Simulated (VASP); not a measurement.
## SiGe2: single point with PBE+D3(BJ)

System: SiGe2, a slab with vacuum.

```xyz
3
Lattice="4.0227 0.0000 0.0000 -2.0113 3.4838 0.0000 0.0000 0.0000 17.7843" Properties=species:S:1:pos:R:3 pbc="T T T"
Ge    0.0000    2.3225    4.6843
Ge    2.0113    1.1613    4.0000
Si    0.0000    5.4192    7.4843
```

- Program: VASP 6.6.1
- Task: single point
- Functional: PBE
- Dispersion: D3(BJ)
- Potentials or basis: VASP PAW PBE potentials, release 64 (Ge_d, Si)
- Cutoff: 410 eV
- k mesh: 9 × 9 × 1
- Occupations: gaussian, width 0.1 eV
- Spin: collinear spin
- Starting moments: [0.0, 0.0, 2.0] μB
- Dipole correction: yes
- Further INCAR settings: ALGO = Normal; EDIFF = 1e-06; NBANDS = 27; NELMDL = -8

```json
{
 "Largest force": "1.323 eV/Å",
 "Band gap on the k mesh": "zero (filled and empty bands overlap)",
 "Net moment": "0.00 μB per cell",
 "Valence electrons inside the program's atomic spheres": "Ge 12.31, 12.34; Si 1.44",
 "Dispersion energy per atom": "-0.221 eV"
}
```

Forces on the atoms (eV/Å):
```
Ge   0.000  0.023  1.210
Ge   0.000  0.136  0.104
Si   0.000 -0.159 -1.314
```

Levels at points of the mesh, in eV from the Fermi level:
Spin up:
| k point | band 14 | band 15 | band 16 | band 17 | band 18 | band 19 |
| --- | --- | --- | --- | --- | --- | --- |
| (0.00, 0.00, 0.00) | -0.98 | -0.95 | -0.60 | 0.51 | 2.12 | 2.17 |
Spin down:
```csv
k point,band 13,band 14,band 15,band 16,band 17,band 18,band 19,band 20
"(0.00, 0.00, 0.00)",-3.94,-0.98,-0.95,-0.60,0.51,2.12,2.17,2.82
```

It took 11 min on 1 thread of Oxide Virtual Turin-like Processor, with other jobs on the host, peak memory 0.43 GiB.
